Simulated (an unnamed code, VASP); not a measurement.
## Sn in VASP and in the unnamed code

POSCAR

```
Sn
1.0
   -1.7265390000      1.7755470000      2.3383420000
    1.7265390000     -1.7755470000      2.3383420000
    1.7265390000      1.7755470000     -2.3383420000
Sn
1
Direct
    0.0000000000      0.0000000000      0.0000000000
```

INCAR.step1

```
PREC = Accurate
ENCUT = 600
ISMEAR = -1
SIGMA = 0.05
LREAL = False
LASPH = True
NELM = 60
GGA = PE
ALGO = Normal
EDIFF = 1E-4
LWAVE = True
LCHARG = False
```

The input INCAR.step2:

```
PREC = Accurate
ENCUT = 600
EDIFF = 1E-6
ISMEAR = -1
SIGMA = 0.05
LREAL = False
LASPH = True
NELM = 60
ALGO = Normal
ISIF = 3
LWAVE = False
LCHARG = False
METAGGA = R2SCAN
LMIXTAU = True
LUSE_VDW = True
IVDW_NL = 2
BPARAM = 11.95
CPARAM = 0.0093
IBRION = 2
NSW = 60
EDIFFG = -0.01
ISTART = 1
```

Contents of KPOINTS:

```
regular mesh
0
Gamma
  11 11 11
```

File input.yaml:

```yaml
crystal:
  lattice:
    - [-1.726539, 1.775547, 2.338342]
    - [1.726539, -1.775547, 2.338342]
    - [1.726539, 1.775547, -2.338342]
  atoms:
    - { symbol: Sn, position: [0.0, 0.0, 0.0] }
hamiltonian:
  xc: r2scan
  pseudopotentials: { kind: paw }
  dispersion: rvv10
kpoints:
  mp_grid: { grid: [11, 11, 11] }
scf:
  occupations: { method: fermi_dirac, width: 0.05 }
output:
  forces: true
  stress: true
  eigenvalues: true
  write_density: true
  write_potential: true
  elf: true
  volumetric_format: npy
relax:
  f_tol: 0.01
  max_steps: 40
  cell: { stress_tol: 0.05 }
```

Alike in both runs: task relaxation of cell and atoms; functional r2SCAN; dispersion rVV10; k mesh 11 × 11 × 11; occupations fermi-dirac, width 0.05 eV; no spin polarisation.

```csv
,VASP,unnamed code
version,VASP 6.6.1,unnamed code
potentials or method,"VASP PAW PBE potentials, release 64 (Sn_d)",unnamed-code PAW
plane-wave cutoff (eV),600,500
valence electrons in the cell,14,14
```

|  | VASP | unnamed code | unnamed code less VASP |
| --- | --- | --- | --- |
| gap on the k mesh at the Fermi level, each at its own relaxed structure (eV) | none | none | - |
| relaxed volume (Å³/atom) | 26.97 | 26.86 | -0.113 |
| relaxed length of the cell vector where the two differ most in proportion (Å) | 3.349 | 3.347 | -0.0027 |

VASP's potentials were made for PBE, not for r2SCAN. A gap of «none» marks a metal or a gap that the smearing closes.

Noted on the unnamed code's run: the plane-wave basis is chosen anew once the cell has moved, so the energies of steps on either side of that aren't comparable.

How long it took:

- unnamed code: 42 s of wall time on 2 threads of an Arm Neoverse V2, started by `dft run input.yaml --threads 2 --pin off --max-ram 5632MiB --backend cpu --events-out ev --progress --plain --runs-dir out`.

Each time is that of a single run on a shared host, so it is rough. The unnamed code's time covers its whole relaxation, of 7 steps. The unnamed code was a development build.
